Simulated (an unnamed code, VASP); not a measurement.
**BaBr in VASP and in the unnamed code**

```
Ba Br
1.0
     0.00000    3.28937    3.28937
     3.28937    0.00000    3.28937
     3.28937    3.28937    0.00000
Ba Br
1 1
Direct
  0.00000 0.00000 0.00000
  0.50000 0.50000 0.50000
```

Alike in both runs: functional r2SCAN; k mesh 5 × 5 × 5; no spin polarisation.

The unnamed code relaxed the structure, and its values are those at the end. VASP's run is a single point on that final structure, the one shown.

|  | VASP | unnamed code |
| --- | --- | --- |
| version | VASP 6.6.1 | unnamed code |
| potentials or method | VASP PAW PBE potentials, release 64 (Ba_sv, Br) | PAW plane waves |
| plane-wave cutoff (eV) | 550 | 500 |
| occupations | fermi-dirac, width 0.1 eV | fermi-dirac |
| valence electrons in the cell | 17 | 17 |

```csv
,VASP,unnamed code,unnamed code less VASP
gap on the k mesh at the Fermi level (eV),none,none,-
pressure (GPa),0.6,0.0,-0.54
```

VASP's potentials were made for PBE, not for r2SCAN. A gap of «none» marks a metal or a gap that the smearing closes.

Neither program's run includes spin-orbit coupling.

Cost of the runs:

- unnamed code: 8.5 s of wall time on 1 thread of an Arm Neoverse V2, started by `dft run input.yaml --threads 1 --pin off --max-ram 2560MiB --backend cpu --events-out ev --progress --plain --runs-dir out`.

Each run was timed once on a shared host, so it is rough. The unnamed code's time covers its whole relaxation, of 3 steps. The unnamed code was a development build. These times show the scale of the cost.
